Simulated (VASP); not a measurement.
# CuO in VASP: further runs

Runs on CuO. Level: PBE+U. Tasks: single point.

Program: VASP 6.6.1. These are calculated values, not measurements. Logs are shortened: lines on timing, memory, paths and dates and some standing lists are left out, and cuts for length are marked.

### 1 The cell of the first run

The typed cell holds 4 atoms: a = 2.949 Å, b = 2.949 Å, c = 5.218 Å, α = 90.00°, β = 90.00°, γ = 89.51°.

### 2 Single point, PBE+U, collinear spin

The input, INCAR:

```
SYSTEM = CuO
PREC = Accurate ; ENCUT = 600
EDIFF = 1E-6 ; ISMEAR = 0
SIGMA = 0.05 ; LREAL = .FALSE.
LASPH = .TRUE. ; NELM = 200
ALGO = Normal ; ISIF = 2
LWAVE = .FALSE. ; LCHARG = .TRUE.
ISPIN = 2 ; MAGMOM = 1 -1 0 0
LORBIT = 11 ; LMAXMIX = 4
LDAU = .TRUE. ; LDAUTYPE = 2
LDAUL = 2 -1 ; LDAUU = 4 0
LDAUJ = 0 0 ; LDAUPRINT = 1
GGA = PE ; LELF = .TRUE.
LVHAR = .TRUE. ; NBANDS = 29
GGA_COMPAT = .FALSE.
```

The input, KPOINTS:

```
Automatic mesh
0
G
  5 5 3
  0 0 0
```

The input, POSCAR:

```
CuO
1.0
    2.0872091954     -2.0760605474      0.1652846558
    2.0872091954      2.0760605474      0.1652846558
   -0.4124906771      0.0000000000      5.2015957445
Cu O
2 2
Direct
    0.0000000000      0.5000000000      0.0000000000
    0.5000000000      0.0000000000      0.5000000000
    0.5000352668      0.4999647332      0.2500000000
    0.4999647332      0.5000352668      0.7500000000
```

Potentials or basis: VASP PAW PBE potentials, release 64 (Cu, O).

Command:

```bash
> cat potpaw_PBE.64/Cu/POTCAR potpaw_PBE.64/O/POTCAR > POTCAR
> mpirun -np 1 vasp_std > vasp.out
```

OUTCAR:

```text
SYSTEM = CuO
   PREC = Accurate
   ENCUT = 600
   EDIFF = 1E-6
   ISMEAR = 0
   LREAL = .FALSE.
   LASPH = .TRUE.
   NELM = 200
   ISIF = 2
   ISPIN = 2
   LORBIT = 11
   GGA = PE

 ion  position               nearest neighbor table
   1  0.000  0.500  0.000-   3 1.97   4 1.97   3 1.97   4 1.97
   2  0.500  0.000  0.500-   3 1.97   4 1.97   4 1.97   3 1.97
   3  0.500  0.500  0.250-   1 1.97   2 1.97   2 1.97   1 1.97
   4  0.500  0.500  0.750-   1 1.97   2 1.97   1 1.97   2 1.97

  LATTYP: Found a base centered monoclinic cell.
 ALAT       =     4.1874867130
 B/A-ratio  =     0.9915544524
 C/A-ratio  =     1.2460757224
 COS(beta)  =    -0.0001107892

  Lattice vectors:

 A1 = (   2.0872091954,  -2.0760605474,   0.1652846558)
 A2 = (   2.0872091954,   2.0760605474,   0.1652846558)
 A3 = (  -0.4124906771,   0.0000000000,   5.2015957445)

Analysis of symmetry for initial positions (statically):
=====================================================================
 Subroutine PRICEL returns:
 Original cell was already a primitive cell.

 Routine SETGRP: Setting up the symmetry group for a
 base centered monoclinic supercell.

 Subroutine GETGRP returns: Found  4 space group operations
 (whereof  2 operations were pure point group operations)
 out of a pool of  4 trial point group operations.

The static configuration has the point symmetry S_2 .
 The point group associated with its full space group is C_2h.

Analysis of symmetry for dynamics (positions and initial velocities):
=====================================================================
 Subroutine PRICEL returns:
 Original cell was already a primitive cell.

 Routine SETGRP: Setting up the symmetry group for a
 base centered monoclinic supercell.

 Subroutine GETGRP returns: Found  4 space group operations
 (whereof  2 operations were pure point group operations)
 out of a pool of  4 trial point group operations.

The dynamic configuration has the point symmetry S_2 .
 The point group associated with its full space group is C_2h.

Analysis of structural, dynamic, and magnetic symmetry:
=====================================================================
 Subroutine PRICEL returns:
 Original cell was already a primitive cell.

 Routine SETGRP: Setting up the symmetry group for a
 base centered monoclinic supercell.

 Subroutine GETGRP returns: Found  4 space group operations
 (whereof  2 operations were pure point group operations)
 out of a pool of  4 trial point group operations.

The overall configuration has the point symmetry S_2 .
 The point group associated with its full space group is C_2h.

 Subroutine INISYM returns: Found  4 space group operations
 (whereof  2 operations are pure point group operations),
 and found     1 'primitive' translations

----------------------------------------------------------------------------------------

                                     Primitive cell

  volume of cell :      45.3619

  direct lattice vectors                    reciprocal lattice vectors
     2.087209195 -2.076060547  0.165284656     0.238059370 -0.240840760  0.018878297
     2.087209195  2.076060547  0.165284656     0.238059370  0.240840760  0.018878297
    -0.412490677  0.000000000  5.201595744    -0.015129035  0.000000000  0.191048952

  length of vectors
     2.948523128  2.948523128  5.217925531     0.339165042  0.339165042  0.191647044

  position of ions in fractional coordinates (direct lattice)
     0.000000000  0.500000000  0.000000000
     0.500000000  0.000000000  0.500000000
     0.500035267  0.499964733  0.250000000
     0.499964733  0.500035267  0.750000000

[... 147 lines left out ...]
  o =  0.9680  v = -0.0563  0.7095  0.0960  0.6938 -0.0545  0.0000  0.0000  0.0000  0.0000  0.0000      0.0000  0.0000  0.0000  0.0000  0.0000  0.0000  0.0000  0.0000  0.0000  0.0000
  o =  0.9704  v =  0.0000  0.0000  0.0000  0.0000  0.0000  0.0562 -0.7080 -0.0962 -0.6951  0.0553      0.0000  0.0000  0.0000  0.0000  0.0000  0.0000  0.0000  0.0000  0.0000  0.0000
  o =  0.9716  v =  0.0000  0.0000  0.0000  0.0000  0.0000 -0.0048 -0.0002 -0.0062 -0.0786 -0.9969      0.0000  0.0000  0.0000  0.0000  0.0000  0.0000  0.0000  0.0000  0.0000  0.0000
  o =  0.9756  v =  0.4625  0.0365  0.8776 -0.1210  0.0025  0.0000  0.0000  0.0000  0.0000  0.0000      0.0000  0.0000  0.0000  0.0000  0.0000  0.0000  0.0000  0.0000  0.0000  0.0000
  o =  0.9775  v =  0.0000  0.0000  0.0000  0.0000  0.0000  0.4505  0.0355  0.8837 -0.1218  0.0019      0.0000  0.0000  0.0000  0.0000  0.0000  0.0000  0.0000  0.0000  0.0000  0.0000
  o =  1.0168  v =  0.0554 -0.7003  0.0969  0.7028 -0.0562  0.0000  0.0000  0.0000  0.0000  0.0000      0.0000  0.0000  0.0000  0.0000  0.0000  0.0000  0.0000  0.0000  0.0000  0.0000

atom =   2  type =  1  l = 2

 onsite density matrix

spin component  1

  0.9464  0.0195 -0.0119  0.0233 -0.0019
  0.0195  0.7011 -0.0383 -0.2688  0.0215
 -0.0119 -0.0383  0.9648 -0.0370  0.0029
  0.0233 -0.2688 -0.0370  0.7015  0.0216
 -0.0019  0.0215  0.0029  0.0216  0.9698

spin component  2

  0.9521 -0.0032 -0.0125 -0.0002  0.0000
 -0.0032  0.9918  0.0023  0.0241 -0.0019
 -0.0125  0.0023  0.9696  0.0032 -0.0003
 -0.0002  0.0241  0.0032  0.9921 -0.0020
  0.0000 -0.0019 -0.0003 -0.0020  0.9677

 occupancies and eigenvectors

  o =  0.4239  v =  0.0555 -0.7018 -0.0967 -0.7014  0.0560  0.0000  0.0000  0.0000  0.0000  0.0000      0.0000  0.0000  0.0000  0.0000  0.0000  0.0000  0.0000  0.0000  0.0000  0.0000
  o =  0.9403  v =  0.8893  0.0706  0.4477 -0.0614  0.0064  0.0000  0.0000  0.0000  0.0000  0.0000      0.0000  0.0000  0.0000  0.0000  0.0000  0.0000  0.0000  0.0000  0.0000  0.0000
  o =  0.9454  v =  0.0000  0.0000  0.0000  0.0000  0.0000  0.8831  0.0701  0.4596 -0.0631  0.0055      0.0000  0.0000  0.0000  0.0000  0.0000  0.0000  0.0000  0.0000  0.0000  0.0000
  o =  0.9675  v =  0.0000  0.0000  0.0000  0.0000  0.0000 -0.0038  0.0004  0.0060  0.0782  0.9969      0.0000  0.0000  0.0000  0.0000  0.0000  0.0000  0.0000  0.0000  0.0000  0.0000
  o =  0.9680  v =  0.0000  0.0000  0.0000  0.0000  0.0000  0.0563 -0.7095  0.0960  0.6938 -0.0545      0.0000  0.0000  0.0000  0.0000  0.0000  0.0000  0.0000  0.0000  0.0000  0.0000
  o =  0.9704  v = -0.0562  0.7080 -0.0962 -0.6951  0.0553  0.0000  0.0000  0.0000  0.0000  0.0000      0.0000  0.0000  0.0000  0.0000  0.0000  0.0000  0.0000  0.0000  0.0000  0.0000
  o =  0.9716  v =  0.0048  0.0002 -0.0062 -0.0786 -0.9969  0.0000  0.0000  0.0000  0.0000  0.0000      0.0000  0.0000  0.0000  0.0000  0.0000  0.0000  0.0000  0.0000  0.0000  0.0000
  o =  0.9756  v =  0.0000  0.0000  0.0000  0.0000  0.0000  0.4625  0.0365 -0.8776  0.1210 -0.0025      0.0000  0.0000  0.0000  0.0000  0.0000  0.0000  0.0000  0.0000  0.0000  0.0000
  o =  0.9775  v =  0.4505  0.0355 -0.8837  0.1218 -0.0019  0.0000  0.0000  0.0000  0.0000  0.0000      0.0000  0.0000  0.0000  0.0000  0.0000  0.0000  0.0000  0.0000  0.0000  0.0000
  o =  1.0168  v =  0.0000  0.0000  0.0000  0.0000  0.0000 -0.0554  0.7003  0.0969  0.7028 -0.0562      0.0000  0.0000  0.0000  0.0000  0.0000  0.0000  0.0000  0.0000  0.0000  0.0000

 number of electron      34.0000019 magnetization       0.0000000

 Free energy of the ion-electron system (eV)
  ---------------------------------------------------
  ext. energy  EPLUGINS =         0.00000000
  ---------------------------------------------------
  free energy    TOTEN  =       -17.31336883 eV

  energy without entropy =      -17.31336883  energy(sigma->0) =      -17.31336883

 E-fermi :   4.4262     XC(G=0): -11.1266

 val. band max:        4.2212380361   @ k =   0.0000   0.0000   0.0000
 cond. band min:       4.7868522302   @ k =  -0.2000  -0.0000   0.3333
 fundamental gap:      0.5656141941
 Fermi energy:         4.4262450379

 spin component 1

 k-point     1 :       0.0000    0.0000    0.0000
  band No.  band energies     occupation
      1     -14.7291      1.00000
      2     -13.4571      1.00000
      3      -3.5176      1.00000
      4      -2.3633      1.00000
      5      -0.5140      1.00000
      6      -0.4970      1.00000
[... 757 lines left out ...]
     28      23.0418      0.00000
     29      23.4456      0.00000
 Fermi energy:         4.4262450379

 spin component 2

 k-point     1 :       0.0000    0.0000    0.0000
  band No.  band energies     occupation
      1     -14.7291      1.00000
      2     -13.4571      1.00000
      3      -3.5176      1.00000
      4      -2.3633      1.00000
      5      -0.5140      1.00000
      6      -0.4970      1.00000
[... 757 lines left out ...]
     28      23.0418      0.00000
     29      23.4456      0.00000

------------------------ aborting loop because EDIFF is reached ----------------------------------------

  FORCE on cell =-STRESS in cart. coord.  units (eV):
  Direction    XX          YY          ZZ          XY          YZ          ZX
  --------------------------------------------------------------------------------------
  -------------------------------------------------------------------------------------
  Total       -0.9056120     -0.8890494     -0.9269383      0.0000000      0.0000000      0.0011717
  in kB      -31.9861097    -31.4011192    -32.7393502      0.0000000      0.0000000      0.0413831
  external PRESSURE =     -32.0421930 kB  Pullay stress =       0.0000000 kB

 VOLUME and BASIS-vectors are now :
 -----------------------------------------------------------------------------
  energy-cutoff  :      600.00
  volume of cell :       45.36
      direct lattice vectors                 reciprocal lattice vectors
     2.087209195 -2.076060547  0.165284656     0.238059370 -0.240840760  0.018878297
     2.087209195  2.076060547  0.165284656     0.238059370  0.240840760  0.018878297
    -0.412490677  0.000000000  5.201595744    -0.015129035  0.000000000  0.191048952

 POSITION                                       TOTAL-FORCE (eV/Angst)
 -----------------------------------------------------------------------------------
      1.04360      1.03803      0.08264         0.000000      0.000000     -0.000000
      0.83736     -1.03803      2.68344         0.000000      0.000000     -0.000000
      1.98409     -0.00015      1.46568        -0.000000     -0.000046      0.000000
      1.77784      0.00015      4.06648         0.000000      0.000046     -0.000000
 -----------------------------------------------------------------------------------
    total drift:                                0.000000      0.000000     -0.000000

  FREE ENERGIE OF THE ION-ELECTRON SYSTEM (eV)
  ---------------------------------------------------
  free  energy   TOTEN  =       -17.3133688334 eV

  energy  without entropy=      -17.3133688334  energy(sigma->0) =      -17.31336883

 total charge

# of ion       s       p       d       tot
------------------------------------------
    1        0.378   0.370   9.137   9.885
    2        0.378   0.370   9.137   9.885
    3        1.556   3.414   0.000   4.970
    4        1.556   3.414   0.000   4.970
--------------------------------------------------
tot          3.869   7.568  18.273  29.711

 magnetization (x)

# of ion       s       p       d       tot
------------------------------------------
    1       -0.008  -0.006   0.590   0.576
    2        0.008   0.006  -0.590  -0.576
    3        0.000   0.000   0.000   0.000
    4        0.000   0.000   0.000   0.000
--------------------------------------------------
tot          0.000   0.000   0.000   0.000
```

Run time: 1.9 min. Hardware: 1 thread of Oxide Virtual Turin-like, shared host; peak memory 0.17 GiB.

Results:

```
Free energy                                           : -17.3134 eV
Pressure                                              : -3.2 GPa
Band gap on the k mesh                                : 0.57 eV (least direct gap 0.83 eV)
Net moment                                            : 0.00 μB per cell
Site moments                                          : Cu +0.58, -0.58; O +0.00 μB
Valence electrons inside the program's atomic spheres : Cu 9.88; O 4.97
```

Stress tensor (GPa, compression positive):
```
-3.20  0.00  0.00
 0.00 -3.14  0.00
 0.00  0.00 -3.27
```

Eigenvalues of the final occupation matrices:
| site | spin | trace | eigenvalues |
| --- | --- | --- | --- |
| site 1 d | 1 | 4.87 | 0.95 0.97 0.97 0.98 1.02 |
| site 1 d | 2 | 4.28 | 0.42 0.94 0.97 0.97 0.98 |
| site 2 d | 1 | 4.28 | 0.42 0.94 0.97 0.97 0.98 |
| site 2 d | 2 | 4.87 | 0.95 0.97 0.97 0.98 1.02 |

Caveat: the k points lie up to 0.43 Å⁻¹ apart; semilocal functionals underestimate gaps, and a narrow one can read as zero.

### 3 Single point, PBE+U, collinear spin, ferromagnetic start (11.27 Å³/atom)

This run uses another cell than the first one, of 11.27 Å³/atom.

The input, INCAR:

```
SYSTEM = CuO
PREC = Accurate ; ENCUT = 600
EDIFF = 1E-6 ; ISMEAR = 0
SIGMA = 0.05 ; LREAL = .FALSE.
LASPH = .TRUE. ; NELM = 200
ALGO = Normal ; ISIF = 2
LWAVE = .FALSE. ; LCHARG = .FALSE.
ISPIN = 2 ; MAGMOM = 0.63 0.63 0.35 0.35
LORBIT = 11 ; LMAXMIX = 4
LDAU = .TRUE. ; LDAUTYPE = 2
LDAUL = 2 -1 ; LDAUU = 4 0
LDAUJ = 0 0 ; LDAUPRINT = 1
GGA = PE ; NBANDS = 29
GGA_COMPAT = .FALSE.
```

The input, KPOINTS:

```
Automatic mesh
0
G
  8 8 4
  0 0 0
```

The input, POSCAR:

```
CuO
1.0
    2.0993864753     -2.0547073152      0.1656406939
    2.0993864753      2.0547073152      0.1656406939
   -0.4133459802      0.0000000000      5.1932344957
Cu O
2 2
Direct
    0.0000000000      0.5000000000      0.0000000000
    0.5000000000      0.0000000000      0.5000000000
    0.5001797785      0.4998202215      0.2500000000
    0.4998202215      0.5001797785      0.7500000000
```

Potentials or basis: VASP PAW PBE potentials, release 64 (Cu, O).

Command:

```bash
> cat potpaw_PBE.64/Cu/POTCAR potpaw_PBE.64/O/POTCAR > POTCAR
> mpirun -np 1 vasp_std > vasp.out
```

Run time: 5.3 min. Hardware: 1 thread of Oxide Virtual Turin-like, shared host; peak memory 0.26 GiB.

The run converged. Its results:

```yaml
Free_energy: -17.2498 eV
Pressure: -2.0 GPa
Net_moment: 1.95 μB per cell
Site_moments: Cu +0.63; O +0.31 μB
Valence_electrons_inside_the_program's_atomic_spheres: Cu 9.89; O 4.98
```

Stress tensor (GPa, compression positive):
```
-2.07  0.00  0.02
 0.00 -1.85  0.00
 0.02  0.00 -2.16
```

Levels at points of the mesh, in eV from the Fermi level:
Spin up:
```tsv
k point	band 14	band 15	band 16	band 17	band 18	band 19	band 20	band 21	band 22	band 23
(0.00, 0.00, 0.00)	-3.02	-3.01	-2.20	-0.33	-0.28	1.24	6.37	7.16	13.20	14.67
(0.50, 0.00, 0.00)	-3.00	-2.94	-2.00	-0.71	-0.47	3.94	5.92	6.61	11.09	12.28
(0.50, 0.50, 0.00)	-4.03	-3.92	-2.42	-2.36	0.16	2.56	7.45	9.56	9.98	10.55
(0.00, 0.00, 0.50)	-3.41	-2.11	-2.11	-0.92	-0.92	3.40	3.40	11.65	11.65	14.09
(0.50, 0.00, 0.50)	-3.66	-3.31	-2.46	-1.45	-0.31	4.62	5.86	8.50	8.76	12.48
(0.50, 0.50, 0.50)	-2.89	-2.65	-2.65	-1.93	-1.93	4.25	4.25	10.47	10.47	11.42
```
Spin down:
```tsv
k point	band 12	band 13	band 14	band 15	band 16	band 17	band 18	band 19	band 20	band 21
(0.00, 0.00, 0.00)	-3.08	-2.99	-2.51	-2.50	-1.60	1.49	1.69	1.76	6.47	7.49
(0.50, 0.00, 0.00)	-3.64	-3.15	-2.50	-2.41	-1.45	1.43	1.65	3.95	6.22	6.80
(0.50, 0.50, 0.00)	-3.59	-3.57	-3.46	-1.88	-1.82	-0.20	2.33	2.51	7.37	9.74
(0.00, 0.00, 0.50)	-3.58	-3.04	-3.04	-1.57	-1.57	1.30	1.30	3.69	3.69	11.82
(0.50, 0.00, 0.50)	-3.60	-3.11	-2.88	-2.38	-1.93	0.82	1.69	4.74	6.14	8.69
(0.50, 0.50, 0.50)	-3.75	-2.38	-2.38	-2.11	-2.11	0.78	0.78	4.23	4.23	10.75
```

Eigenvalues of the final occupation matrices:
```tsv
site	spin	trace	eigenvalues
site 1 d	1	4.89	0.95 0.97 0.97 0.98 1.02
site 1 d	2	4.26	0.42 0.94 0.96 0.97 0.97
site 2 d	1	4.89	0.95 0.97 0.97 0.98 1.02
site 2 d	2	4.26	0.42 0.94 0.96 0.97 0.97
```

The state reached can hang on the start; a lower one may exist.

The gap in the log of VASP goes by the Fermi energy; the results here count the filled bands.